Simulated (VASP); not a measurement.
# WS2 in VASP: notebook, part 2 of 2

VASP 6.6.1. The steps go on from the part before.

### 3 Single point, PBE+D3(BJ)

File INCAR:

```
SYSTEM = WS2
ALGO     = Normal         ! electronic algorithm
DIPOL    = 0.5 0.5 0.500
EDIFF    = 1E-7           ! SCF threshold, eV
ENCUT    = 520            ! plane-wave cutoff, eV
GGA      = PE             ! functional
IDIPOL   = 3            
ISIF     = 2              ! what is computed and relaxed
ISMEAR   = 0              ! smearing method
IVDW     = 12             ! dispersion correction
LASPH    = .True.         ! aspherical terms in the spheres
LCHARG   = .False.        ! write CHGCAR
LDIPOL   = .True.       
LREAL    = .False.        ! projectors in reciprocal space
LWAVE    = .False.        ! write WAVECAR
NBANDS   = 20             ! bands
NELM     = 60             ! most SCF steps
PREC     = Accurate       ! precision mode
SIGMA    = 0.02           ! smearing width, eV
```

File KPOINTS:

```
k-points
0
Gamma
  12 12 1
  0 0 0
```

File POSCAR:

```
WS2
1.0
    3.1600000000      0.0000000000      0.0000000000
   -1.5800000000      2.7366402760      0.0000000000
    0.0000000000      0.0000000000     32.2910878415
S W
2 1
Direct
    0.3333333333      0.6666666667      0.4486606861
    0.3333333333      0.6666666667      0.5513515590
    0.6666666667      0.3333333333      0.5000061201
```

Potentials or basis: VASP PAW PBE potentials, release 64 (S, W_sv).

The run is started by

```bash
> cat potpaw_PBE.64/S/POTCAR potpaw_PBE.64/W_sv/POTCAR > POTCAR
> mpirun -np 1 vasp_std > vasp.out
```

OUTCAR:

```text
SYSTEM = WS2
   EDIFF = 1E-7
   ENCUT = 520
   GGA = PE
   ISIF = 2
   ISMEAR = 0
   IVDW = 12
   LASPH = .True.
   LREAL = .False.
   NELM = 60
   PREC = Accurate
 IVDW          = 12

 ion  position               nearest neighbor table
   1  0.333  0.667  0.449-   3 2.47   3 2.47   3 2.47
   2  0.333  0.667  0.551-   3 2.47   3 2.47   3 2.47
   3  0.667  0.333  0.500-   1 2.47   1 2.47   1 2.47   2 2.47   2 2.47   2 2.47

  LATTYP: Found a hexagonal cell.
 ALAT       =     3.1600000000
 C/A-ratio  =    10.2186986840

  Lattice vectors:

 A1 = (   3.1600000000,   0.0000000000,   0.0000000000)
 A2 = (  -1.5800000000,   2.7366402760,   0.0000000000)
 A3 = (   0.0000000000,   0.0000000000,  32.2910878415)

Analysis of symmetry for initial positions (statically):
=====================================================================
 Subroutine PRICEL returns:
 Original cell was already a primitive cell.

 Routine SETGRP: Setting up the symmetry group for a
 hexagonal supercell.

 Subroutine GETGRP returns: Found 12 space group operations
 (whereof  6 operations were pure point group operations)
 out of a pool of 24 trial point group operations.

The static configuration has the point symmetry C_3v.
 The point group associated with its full space group is D_3h.

Analysis of symmetry for dynamics (positions and initial velocities):
=====================================================================
 Subroutine PRICEL returns:
 Original cell was already a primitive cell.

 Routine SETGRP: Setting up the symmetry group for a
 hexagonal supercell.

 Subroutine GETGRP returns: Found 12 space group operations
 (whereof  6 operations were pure point group operations)
 out of a pool of 24 trial point group operations.

The dynamic configuration has the point symmetry C_3v.
 The point group associated with its full space group is D_3h.

 Subroutine INISYM returns: Found 12 space group operations
 (whereof  6 operations are pure point group operations),
[... 116 lines left out ...]
   LORBIT       =      0    0 simple, 1 ext, 2 COOP (PROOUT), +10 PAW based schemes
   GGA     = PE    functional components
   LHFCALC =     F    Hartree Fock is set to
   AEXX    =    0.0000 exact exchange contribution
   IVDW    =    12    specifies the selected vdW correction
   LEPSILON=     F    determine dielectric tensor
   LRPA    =     F    only Hartree local field effects (RPA)
 non-spin polarized calculation
 Gauss-broadening in eV      SIGMA  =   0.02
  energy-cutoff  :      520.00
  volume of cell :      279.25
 maximum number of plane-waves:      7556
 NGX is ok and might be reduce to    24

 dipolmoment           0.000000      0.000000      0.000001 electrons x Angstroem

 number of electron      25.9999998 magnetization

 dipolmoment           0.000000      0.000000     -0.000001 electrons x Angstroem

 Free energy of the ion-electron system (eV)
  ---------------------------------------------------
  ext. energy  EPLUGINS =         0.00000000
  ---------------------------------------------------
  free energy    TOTEN  =       -23.55770819 eV

  energy without entropy =      -23.55770819  energy(sigma->0) =      -23.55770819

 E-fermi :  -2.8771     XC(G=0):  -2.4603

 val. band max:       -3.1804894814   @ k =   0.3333   0.3333   0.0000
 cond. band min:      -1.5043634459   @ k =   0.1667   0.1667   0.0000
 fundamental gap:      1.6761260356
 Fermi energy:        -2.8770982194

 k-point     1 :       0.0000    0.0000    0.0000
  band No.  band energies     occupation
      1     -77.3290      2.00000
      2     -41.5443      2.00000
      3     -41.3535      2.00000
      4     -41.3535      2.00000
      5     -17.7399      2.00000
      6     -16.4098      2.00000
[... 426 lines left out ...]
     19       3.9479      0.00000
     20       6.0205      0.00000

------------------------ aborting loop because EDIFF is reached ----------------------------------------

 vacuum level on the upper side and lower side of the slab       (xc-potential included)        -0.007        -0.007

 Edisp (eV)   -0.91293

 E8    (eV) :    -0.4107

  FORCE on cell =-STRESS in cart. coord.  units (eV):
  Direction    XX          YY          ZZ          XY          YZ          ZX
  --------------------------------------------------------------------------------------
  -------------------------------------------------------------------------------------
  Total      -1.63623    -1.63623    -4.87875     0.00000    -0.00000     0.00000
  in kB      -9.38787    -9.38787   -27.99185     0.00000    -0.00000     0.00000
  external pressure =      -15.59 kB  Pullay stress =        0.00 kB

 VOLUME and BASIS-vectors are now :
 -----------------------------------------------------------------------------
  energy-cutoff  :      520.00
  volume of cell :      279.25
      direct lattice vectors                 reciprocal lattice vectors
     3.160000000  0.000000000  0.000000000     0.316455696  0.182705781  0.000000000
    -1.580000000  2.736640276  0.000000000     0.000000000  0.365411563  0.000000000
     0.000000000  0.000000000 32.291087842     0.000000000  0.000000000  0.030968297

 POSITION                                       TOTAL-FORCE (eV/Angst)
 -----------------------------------------------------------------------------------
     -0.00000      1.82443     14.48774        -0.000000      0.000000      1.463496
     -0.00000      1.82443     17.80374        -0.000000      0.000000     -1.463496
      1.58000      0.91221     16.14574         0.000000      0.000000      0.000000
 -----------------------------------------------------------------------------------
    total drift:                               -0.000000     -0.000000     -0.000158

  FREE ENERGIE OF THE ION-ELECTRON SYSTEM (eV)
  ---------------------------------------------------
  free  energy   TOTEN  =       -24.4706389015 eV

  energy  without entropy=      -24.4706389015  energy(sigma->0) =      -24.47063890

 vacuum level on the upper side and lower side of the slab         2.368         2.368
```

OSZICAR:

```text
N       E                     dE             d eps       ncg     rms          rms(c)
[... 18 lines left out ...]
DAV:  19    -0.235576962185E+02   -0.62059E-05   -0.26310E-07   948   0.250E-03    0.555E-03
DAV:  20    -0.235577013642E+02   -0.51456E-05   -0.79229E-08   768   0.113E-03    0.208E-03
DAV:  21    -0.235577060965E+02   -0.47323E-05   -0.11529E-07   736   0.111E-03    0.109E-03
DAV:  22    -0.235577071646E+02   -0.10681E-05   -0.23021E-08   732   0.673E-04    0.122E-03
DAV:  23    -0.235577076952E+02   -0.53059E-06   -0.97382E-09   656   0.378E-04    0.196E-04
DAV:  24    -0.235577079836E+02   -0.28849E-06   -0.40139E-09   660   0.189E-04    0.261E-04
DAV:  25    -0.235577081200E+02   -0.13637E-06   -0.12402E-09   604   0.112E-04    0.148E-04
DAV:  26    -0.235577081870E+02   -0.67004E-07   -0.21866E-10   528   0.877E-05
   1 F= -.24470639E+02 E0= -.24470639E+02  d E =-.180787-103
```

stdout:

```text
POSCAR found type information on POSCAR S W
 POSCAR found :  2 types and       3 ions
 scaLAPACK will be used
 LDA part: xc-table for (Slater+PW92), standard interpolation
 POSCAR, INCAR and KPOINTS ok, starting setup
 FFT: planning ... GRIDC
 FFT: planning ... GRID_SOFT
 FFT: planning ... GRID
 WAVECAR not read
 entering main loop
```

Wall time 2.8 min (1 thread of AMD EPYC 7R13 (Zen 3), shared host); peak memory 0.39 GiB.

What came out:

```yaml
Free_energy: -24.4706 eV
Largest_force: 1.463 eV/Å
Band_gap_on_the_k_mesh: 1.68 eV (least direct gap 2.11 eV)
Dispersion_energy_per_atom: -0.304 eV
```

Forces on the atoms (eV/Å):
```
S    0.000  0.000  1.463
S    0.000  0.000 -1.463
W    0.000  0.000  0.000
```

Caveat: spin-orbit coupling is left out, which moves the levels of the heavy elements.

### 4 Single point, PBE+D3(BJ)

This run uses another cell than the first one.

File INCAR:

```
SYSTEM = WS2
PREC = Accurate ; ENCUT = 520
EDIFF = 1E-7 ; ISMEAR = 0
SIGMA = 0.02 ; LREAL = .False.
LASPH = .True. ; NELM = 80
ALGO = Normal ; ISIF = 2
LWAVE = .False. ; LCHARG = .True.
LDIPOL = .True. ; IDIPOL = 3
DIPOL = 0.5 0.5 0.500 ; GGA = PE
IVDW = 12 ; LELF = .True.
LVHAR = .True. ; LVACPOTAV = .True.
NBANDS = 20
```

File KPOINTS:

```
regular mesh
0
Gamma
  12 12 1
  0 0 0
```

File POSCAR:

```
WS2
1.0
    3.2230000000      0.0000000000      0.0000000000
   -1.6115000000      2.7911998764      0.0000000000
    0.0000000000      0.0000000000     32.2910878415
S W
2 1
Direct
    0.3333333333      0.6666666667      0.4550091869
    0.3333333333      0.6666666667      0.5450030581
    0.6666666667      0.3333333333      0.5000061204
```

The run is started by

```bash
> cat potpaw_PBE.64/S/POTCAR potpaw_PBE.64/W_sv/POTCAR > POTCAR
> mpirun -np 1 vasp_std > vasp.out
```

Wall time 3.2 min (1 thread of AMD EPYC 7R13 (Zen 3), shared host); peak memory 0.39 GiB.

Results (log left out):

```
Free energy                            : -24.3392 eV
Largest force                          : 2.254 eV/Å
Band gap on the k mesh                 : 0.75 eV (least direct gap 1.42 eV)
Dispersion energy per atom             : -0.305 eV
Ionisation potential of the upper face : 5.34 eV
```

Forces in eV/Å, atoms in the order of the input:
```
S    0.000  0.000 -2.254
S    0.000  0.000  2.254
W    0.000  0.000  0.000
```

Levels at points of the mesh, in eV from the valence-band top:
```
           k point  band 9  band 10  band 11  band 12  band 13  band 14  band 15  band 16  band 17  band 18
(0.00, 0.00, 0.00)   -4.08    -2.66    -2.66    -2.14     0.00     2.33     2.33     2.85     2.85     4.36
(0.50, 0.00, 0.00)   -5.10    -4.37    -2.23    -2.21    -1.40     2.05     2.54     3.79     4.67     4.75
```

Caveat: spin-orbit coupling is left out, which moves the levels of the heavy elements.

### 5 Single point, PBE+D3(BJ)

This run uses another cell than the first one.

File INCAR:

```
PREC = Accurate ; ENCUT = 520
EDIFF = 1E-7 ; ISMEAR = 0
SIGMA = 0.02 ; LREAL = F
LASPH = T ; NELM = 60
ALGO = Normal ; ISIF = 2
LWAVE = F ; LCHARG = F
LDIPOL = T ; IDIPOL = 3
DIPOL = 0.5 0.5 0.500 ; GGA = PE
IVDW = 12 ; NBANDS = 20
```

File KPOINTS:

```
regular mesh
0
Gamma
  12 12 1
```

File POSCAR:

```
WS2
1.0
    3.2230000000      0.0000000000      0.0000000000
   -1.6115000000      2.7911998764      0.0000000000
    0.0000000000      0.0000000000     32.2910878415
S W
2 1
Direct
    0.3333333333      0.6666666667      0.4524697866
    0.3333333333      0.6666666667      0.5475424585
    0.6666666667      0.3333333333      0.5000061203
```

The run is started by

```bash
> cat potpaw_PBE.64/S/POTCAR potpaw_PBE.64/W_sv/POTCAR > POTCAR
> mpirun -np 1 vasp_std > vasp.out
```

Wall time 2.9 min (1 thread of AMD EPYC 7R13 (Zen 3), shared host); peak memory 0.39 GiB.

It converged, with:

* Free energy: -24.5501 eV
* Largest force: 0.382 eV/Å
* Band gap on the k mesh: 1.40 eV (least direct gap 1.61 eV)
* Dispersion energy per atom: -0.300 eV

Forces on the atoms (eV/Å):
```
S    0.000  0.000 -0.382
S    0.000  0.000  0.382
W    0.000  0.000  0.000
```

Levels at points of the mesh, in eV from the valence-band top:
```csv
k point,band 10,band 11,band 12,band 13,band 14,band 15,band 16,band 17
"(0.00, 0.00, 0.00)",-2.08,-1.98,-1.98,0.00,2.63,2.63,2.88,2.88
"(0.50, 0.00, 0.00)",-3.69,-2.14,-1.62,-1.06,2.48,2.97,3.91,4.59
```

Caveat: spin-orbit coupling is left out, which moves the levels of the heavy elements.

### 6 Single point, PBE+D3(BJ)

This run uses another cell than the first one.

File INCAR:

```
SYSTEM = WS2
PREC = Accurate
ENCUT = 520
EDIFF = 1E-6
ISMEAR = 0
SIGMA = 0.02
LREAL = .FALSE.
LASPH = .TRUE.
NELM = 60
ALGO = Normal
ISIF = 2
LWAVE = .FALSE.
LCHARG = .FALSE.
LDIPOL = .TRUE.
IDIPOL = 3
DIPOL = 0.5 0.5 0.500
GGA = PE
IVDW = 12
NBANDS = 20
```

File KPOINTS:

```
Automatic mesh
0
G
  12 12 1
  0 0 0
```

File POSCAR:

```
WS2
1.0
    3.2230000000      0.0000000000      0.0000000000
   -1.6115000000      2.7911998764      0.0000000000
    0.0000000000      0.0000000000     32.2910878415
S W
2 1
Direct
    0.3333333333      0.6666666667      0.4499303862
    0.3333333333      0.6666666667      0.5500818589
    0.6666666667      0.3333333333      0.5000061202
```

Potentials or basis: VASP PAW PBE potentials, release 64 (S, W_sv).

The run is started by

```bash
> cat potpaw_PBE.64/S/POTCAR potpaw_PBE.64/W_sv/POTCAR > POTCAR
> mpirun -np 1 vasp_std > vasp.out
```

OUTCAR:

```text
SYSTEM = WS2
   PREC = Accurate
   ENCUT = 520
   EDIFF = 1E-6
   ISMEAR = 0
   LREAL = .FALSE.
   LASPH = .TRUE.
   NELM = 60
   ISIF = 2
   GGA = PE
   IVDW = 12
 IVDW          = 12

 ion  position               nearest neighbor table
   1  0.333  0.667  0.450-   3 2.47   3 2.47   3 2.47
   2  0.333  0.667  0.550-   3 2.47   3 2.47   3 2.47
   3  0.667  0.333  0.500-   1 2.47   1 2.47   1 2.47   2 2.47   2 2.47   2 2.47

  LATTYP: Found a hexagonal cell.
 ALAT       =     3.2230000000
[... 636 lines left out ...]

  FORCE on cell =-STRESS in cart. coord.  units (eV):
  Direction    XX          YY          ZZ          XY          YZ          ZX
  --------------------------------------------------------------------------------------
  -------------------------------------------------------------------------------------
  Total      -3.12529    -3.12529    -3.69444     0.00000     0.00000     0.00000
  in kB     -17.23723   -17.23723   -20.37631     0.00000     0.00000     0.00000
  external pressure =      -18.28 kB  Pullay stress =        0.00 kB

 VOLUME and BASIS-vectors are now :
 -----------------------------------------------------------------------------
  energy-cutoff  :      520.00
  volume of cell :      290.49
      direct lattice vectors                 reciprocal lattice vectors
     3.223000000  0.000000000  0.000000000     0.310269935  0.179134430  0.000000000
    -1.611500000  2.791199876  0.000000000     0.000000000  0.358268861  0.000000000
     0.000000000  0.000000000 32.291087842     0.000000000  0.000000000  0.030968297

 POSITION                                       TOTAL-FORCE (eV/Angst)
 -----------------------------------------------------------------------------------
     -0.00000      1.86080     14.52874        -0.000000      0.000000      1.133840
     -0.00000      1.86080     17.76274        -0.000000      0.000000     -1.133840
      1.61150      0.93040     16.14574         0.000000     -0.000000      0.000000
 -----------------------------------------------------------------------------------
    total drift:                                0.000000     -0.000000     -0.000149

  FREE ENERGIE OF THE ION-ELECTRON SYSTEM (eV)
  ---------------------------------------------------
  free  energy   TOTEN  =       -24.4838285098 eV

  energy  without entropy=      -24.4838285098  energy(sigma->0) =      -24.48382851

 vacuum level on the upper side and lower side of the slab         2.291         2.291
```

OSZICAR:

```text
N       E                     dE             d eps       ncg     rms          rms(c)
DAV:   1     0.177925236692E+03    0.17793E+03   -0.12526E+04   944   0.965E+02
DAV:   2    -0.653578042353E+01   -0.18446E+03   -0.17878E+03  1052   0.210E+02
DAV:   3    -0.248243124817E+02   -0.18289E+02   -0.18199E+02  1080   0.671E+01
[... 14 lines left out ...]
DAV:  18    -0.236002803468E+02   -0.30934E-04   -0.10309E-06   796   0.445E-03    0.654E-03
DAV:  19    -0.236002872775E+02   -0.69307E-05   -0.27924E-07   796   0.223E-03    0.508E-03
DAV:  20    -0.236002930363E+02   -0.57588E-05   -0.10571E-07   652   0.128E-03    0.936E-04
DAV:  21    -0.236002960946E+02   -0.30583E-05   -0.78046E-08   656   0.101E-03    0.179E-03
DAV:  22    -0.236002967725E+02   -0.67785E-06   -0.11532E-08   564   0.523E-04
   1 F= -.24483829E+02 E0= -.24483829E+02  d E =-.787783E-12
```

stdout:

```text
POSCAR found type information on POSCAR S W
 POSCAR found :  2 types and       3 ions
 scaLAPACK will be used
 LDA part: xc-table for (Slater+PW92), standard interpolation
 POSCAR, INCAR and KPOINTS ok, starting setup
 FFT: planning ... GRIDC
 FFT: planning ... GRID_SOFT
 FFT: planning ... GRID
 WAVECAR not read
 entering main loop
```

Run time: 2.3 min. Hardware: 1 thread of AMD EPYC 7R13 (Zen 3), shared host; peak memory 0.39 GiB.

Results:

| Item | Value |
| --- | --- |
| Free energy | -24.4838 eV |
| Largest force | 1.134 eV/Å |
| Band gap on the k mesh | 1.79 eV |
| Dispersion energy per atom | -0.295 eV |

Forces in eV/Å, atoms in the order of the input:
```
S    0.000  0.000  1.134
S    0.000  0.000 -1.134
W    0.000  0.000  0.000
```

Levels at points of the mesh, in eV from the valence-band top:
| k point | band 10 | band 11 | band 12 | band 13 | band 14 | band 15 | band 16 | band 17 |
| --- | --- | --- | --- | --- | --- | --- | --- | --- |
| (0.00, 0.00, 0.00) | -2.16 | -1.49 | -1.49 | -0.16 | 2.73 | 2.73 | 2.76 | 2.76 |
| (0.50, 0.00, 0.00) | -3.19 | -2.20 | -1.23 | -0.92 | 2.70 | 3.08 | 3.83 | 4.34 |

Caveat: spin-orbit coupling is left out, which moves the levels of the heavy elements.

### 7 The runs side by side

| cell | gap on the mesh (eV) | largest force (eV/Å) |
| --- | --- | --- |
| a = 3.160, b = 3.160, c = 32.291 Å, angles 90.0, 90.0, 120.0°, 3 atoms, atomic positions A | 1.92 | - |
| a = 3.160, b = 3.160, c = 32.291 Å, angles 90.0, 90.0, 120.0°, 3 atoms, atomic positions B | 1.68 | 1.46 |
| a = 3.223, b = 3.223, c = 32.291 Å, angles 90.0, 90.0, 120.0°, 3 atoms, atomic positions C | 0.75 | 2.25 |
| a = 3.223, b = 3.223, c = 32.291 Å, angles 90.0, 90.0, 120.0°, 3 atoms, atomic positions D | 1.40 | 0.38 |
| a = 3.223, b = 3.223, c = 32.291 Å, angles 90.0, 90.0, 120.0°, 3 atoms, atomic positions E | 1.79 | 1.13 |

Alike in all rows: task single point; level PBE+D3(BJ); potentials or basis VASP PAW PBE potentials, release 64 (S, W_sv); no spin polarisation; k mesh 12 × 12 × 1; cutoff (eV) 520; smearing gaussian 0.02 eV.

Caveats: spin-orbit coupling is left out, which moves the levels of the heavy elements.

Total energies depend on the potentials used, so only differences within one code and one set of settings carry meaning.
